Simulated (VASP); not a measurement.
Wanted: the native input for a VASP 6.6.1 run.

| Quantity | Value |
| --- | --- |
| Task | single point |
| Functional | PBE |
| Potentials or basis | VASP PAW PBE potentials, release 64 (Ga_d, N) |
| Cutoff | 520 eV |
| k mesh | 12 × 12 × 1 |
| Occupations | gaussian, width 0.02 eV |
| Spin | no spin polarisation |
| Dipole correction | yes |
| Further INCAR settings | ALGO = Normal; EDIFF = 1e-06; NBANDS = 16; NELMDL = -8 |

The structure of GaN lies in POSCAR:

```
GaN
1.0
    3.0950000000      0.0000000000      0.0000000000
   -1.5475000000      2.6803486247      0.0000000000
    0.0000000000      0.0000000000     28.0000000000
Ga N
1 1
Direct
    0.3333333333      0.6666666667      0.5000000000
    0.6666666667      0.3333333333      0.5000000000
```

These files were run (other wordings do the same):

INCAR

```
PREC     = Accurate       # precision mode
ENCUT    = 520            # plane-wave cutoff, eV
EDIFF    = 1E-6           # SCF threshold, eV
ISMEAR   = 0              # smearing method
SIGMA    = 0.02           # smearing width, eV
LREAL    = False          # projectors in reciprocal space
LASPH    = True           # aspherical terms in the spheres
NELM     = 120            # most SCF steps
ALGO     = Normal         # electronic algorithm
ISIF     = 2              # what is computed and relaxed
LWAVE    = False          # write WAVECAR
LCHARG   = False          # write CHGCAR
LDIPOL   = True         
IDIPOL   = 3            
DIPOL    = 0.5 0.5 0.500
GGA      = PE             # functional
NBANDS   = 16             # bands
GGA_COMPAT= False        
NELMDL   = -8
```

KPOINTS

```
Automatic mesh
0
Gamma
  12 12 1
```

Potentials or basis: VASP PAW PBE potentials, release 64 (Ga_d, N).

Run with:

```bash
$ cat potpaw_PBE.64/Ga_d/POTCAR potpaw_PBE.64/N/POTCAR > POTCAR
$ mpirun -np 1 vasp_std > vasp.out
```

Results of the run:

The band gap on the k mesh is 2.74 eV (least direct gap 2.75 eV).

It took 2 min on 1 thread of Intel Xeon 8481C (shared host), peak memory 0.34 GiB.
